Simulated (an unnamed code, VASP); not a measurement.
**NiH3: VASP beside the unnamed code**

INCAR

```
SYSTEM = NiH3
ALGO = Normal ; EDIFF = 1E-7
EDIFFG = -0.08 ; ENCUT = 600
GGA = PE ; GGA_COMPAT = .FALSE.
IBRION = 2 ; ISIF = 3
ISMEAR = 0 ; ISPIN = 2
LASPH = .TRUE. ; LCHARG = .FALSE.
LMAXMIX = 4 ; LORBIT = 11
LREAL = .FALSE. ; LWAVE = .FALSE.
MAGMOM = 2 0 0 0 ; NELM = 200
NELMIN = 4 ; NSW = 36
PREC = Accurate ; SIGMA = 0.15
```

File KPOINTS:

```
k-points
0
G
  5 5 5
  0 0 0
```

Contents of POSCAR:

```
NiH3
1.0
    3.0859155700      0.0000000000      0.0000000000
    0.0000000000      3.0859155700      0.0000000000
    0.0000000000      0.0000000000      3.0859155700
Ni H
1 3
Direct
    0.0000000000      0.0000000000      0.0000000000
    0.0000000000      0.5000000000      0.5000000000
    0.5000000000      0.5000000000      0.0000000000
    0.5000000000      0.0000000000      0.5000000000
```

Input for the unnamed code:

```yaml
crystal:
  lattice:
    - [3.08591557, 0.0, 0.0]
    - [0.0, 3.08591557, 0.0]
    - [0.0, 0.0, 3.08591557]
  atoms:
    - { symbol: Ni, position: [0.0, 0.0, 0.0], spin: 2.0 }
    - { symbol: H, position: [0.0, 0.5, 0.5] }
    - { symbol: H, position: [0.5, 0.5, 0.0] }
    - { symbol: H, position: [0.5, 0.0, 0.5] }
basis:
  ecutwfc: 420
kpoints:
  mp_grid: { grid: [5, 5, 5] }
hamiltonian:
  xc: pbe
scf:
  occupations: { method: gaussian, width: 0.15 }
  lower_state_search: "off"
output:
  forces: true
  stress: true
  eigenvalues: true
  populations: true
magnetization:
  spin_polarized: true
relax:
  adjacent_minimum: "off"
  f_tol: 0.08
  max_steps: 16
  cell: { stress_tol: 0.8 }
```

Change from the starting cell: species swapped into the PrTl3 type (Pm-3m, No. 221).

Alike in both runs: task relaxation of cell and atoms; functional PBE; k mesh 5 × 5 × 5; occupations gaussian, width 0.15 eV; collinear spin.

```csv
,VASP,unnamed code
version,VASP 6.6.1,unnamed code
potentials or method,"VASP PAW PBE potentials, release 64 (Ni, H)","scalar-relativistic, plane waves, PAW"
plane-wave cutoff (eV),600,420
valence electrons in the cell,13,21
```

```tsv
	VASP	unnamed code	unnamed code less VASP
gap on the k mesh at the Fermi level, each at its own relaxed structure (eV)	none	none	-
net moment per atom (μB)	0.10	0.10	+0.003
size of the moment on the site where the two differ most (μB)	0.35	0.34	-0.014
relaxed volume (Å³/atom)	4.76	4.76	+0.001
relaxed length of the cell vector where the two differ most in proportion (Å)	2.670	2.670	+0.0002
```

Site moments also hang on the region over which each program counts them. A gap of «none» marks a metal or a gap that the smearing closes. VASP's potentials hold 13 valence electrons a cell and the unnamed code's 21, so a difference there can come from the potentials and not from the codes.

The k mesh is coarse, so the values compare programs but aren't converged. Noted on VASP's run: the volume moved by over 15 %.

Run times:

|  | VASP | unnamed code |
| --- | --- | --- |
| wall time | not given | 6.7 s |
| run on | 1 core | 1 thread |
| processor | Intel Xeon 8259CL | Arm Neoverse V1 |
| launch command | `mpirun -np 1 vasp_std > vasp.out` | `dft run input.yaml --threads 1 --pin off --max-ram 2560MiB --backend cpu --events-out ev --progress --plain --runs-dir out` |

Each time is that of a single run on a host shared with other jobs, which can slow it. The unnamed code's time covers its whole relaxation, of 6 steps. The unnamed code was a development build. These times show the scale of the cost.
